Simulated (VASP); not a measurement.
Input of a VASP 6.6.1 run:

File INCAR:

```
  ALGO = Normal
  EDIFF = 1E-6
  ENCUT = 500
  GGA = PE
  GGA_COMPAT = False
  ISIF = 2
  ISMEAR = 0
  LASPH = True
  LCHARG = False
  LREAL = False
  LWAVE = False
  NBANDS = 36
  NELM = 120
  PREC = Accurate
  SIGMA = 0.2
```

File KPOINTS:

```
k-points
0
Gamma
  4 4 4
```

The input POSCAR:

```
HfSiW3
1.0
    3.0848753376      1.7810536066      2.8380476045
   -3.0848753376      1.7810536066      2.8380476045
    0.0000000000     -3.5621072132      2.8380476045
Hf Si W
1 1 3
Direct
    0.0000000000      0.0000000000      0.0000000000
    0.5000000000      0.5000000000      0.5000000000
    0.5000000000      0.5000000000      0.0000000000
    0.0000000000      0.5000000000      0.5000000000
    0.5000000000      0.0000000000      0.5000000000
```

Potentials or basis: VASP PAW PBE potentials, release 64 (Hf_pv, Si, W_sv).

Launch:

```console
$ cat potpaw_PBE.64/Hf_pv/POTCAR potpaw_PBE.64/Si/POTCAR potpaw_PBE.64/W_sv/POTCAR > POTCAR
$ mpirun -np 1 vasp_std > vasp.out
```

Estimate the pressure.

-0.1 GPa.

Estimate the band gap on the k mesh.

zero (bands 28 and 29 overlap by 0.38 eV).

Stress tensor (GPa, compression positive):
```
-0.19  0.00  0.00
 0.00 -0.19  0.00
 0.00  0.00 -0.03
```

Caveat: spin-orbit coupling is left out, which moves the levels of the heavy elements.

Time and hardware: the PBE single point behind this (5 atoms in its input) took 57 s on one MPI rank of Intel Xeon 8481C. The host was shared with other jobs, which can slow a run.
